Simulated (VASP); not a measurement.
Here is a VASP 6.6.1 calculation.

POSCAR

```
W
1.0
    2.7647689089      0.0000000000      0.0000000000
   -1.3823844545      2.3943601107      0.0000000000
    0.0000000000      0.0000000000      9.8312906932
W
4
Direct
    1.0000000000      0.0000000000      1.0000000000
    0.0000000000      1.0000000000      0.5000000000
    0.3333333333      0.6666666667      0.2500000000
    0.6666666667      0.3333333333      0.7500000000
```

The input INCAR.step1:

```
ALGO = Normal ; EDIFF = 1E-4
ENCUT = 520 ; GGA = PE
ISMEAR = -1 ; LASPH = True
LCHARG = False ; LREAL = False
LWAVE = True ; NBANDS = 36
NELM = 60 ; PREC = Accurate
SIGMA = 0.1
```

Contents of INCAR.step2:

```
ALGO = Normal ; EDIFF = 1E-6
ENCUT = 520 ; ISIF = 2
ISMEAR = -1 ; ISTART = 1
LASPH = True ; LCHARG = True
LELF = True ; LMIXTAU = True
LREAL = False ; LVHAR = True
LWAVE = False ; METAGGA = R2SCAN
NBANDS = 36 ; NELM = 60
PREC = Accurate ; SIGMA = 0.1
```

File KPOINTS:

```
k-points
0
Gamma
  17 17 5
```

Potentials or basis: VASP PAW PBE potentials, release 64 (W_sv).

Run with:

```bash
$ cat potpaw_PBE.64/W_sv/POTCAR > POTCAR
$ cp INCAR.step1 INCAR
$ mpirun -np 1 vasp_std > vasp.out
$ cp INCAR.step2 INCAR
$ mpirun -np 1 vasp_std > vasp.out
```

**Question.** Estimate the pressure.

**Answer.** 1.2 GPa.

**Question.** Estimate the band gap on the k mesh.

**Answer.** Zero (bands 28 and 29 overlap by 1.92 eV).

Stress tensor (GPa, compression positive):
```
1.30 0.00 0.00
0.00 1.30 0.00
0.00 0.00 0.86
```

Caveat: the PAW data sets were made with another functional, which shifts forces and pressure a little; spin-orbit coupling is left out, which moves the levels of the heavy elements.

Time and hardware: the r2SCAN single point behind this (4 atoms in its input) needed 12 min of wall time on one MPI rank of Intel Xeon Platinum 8488C (Sapphire Rapids). The host was shared with other jobs.
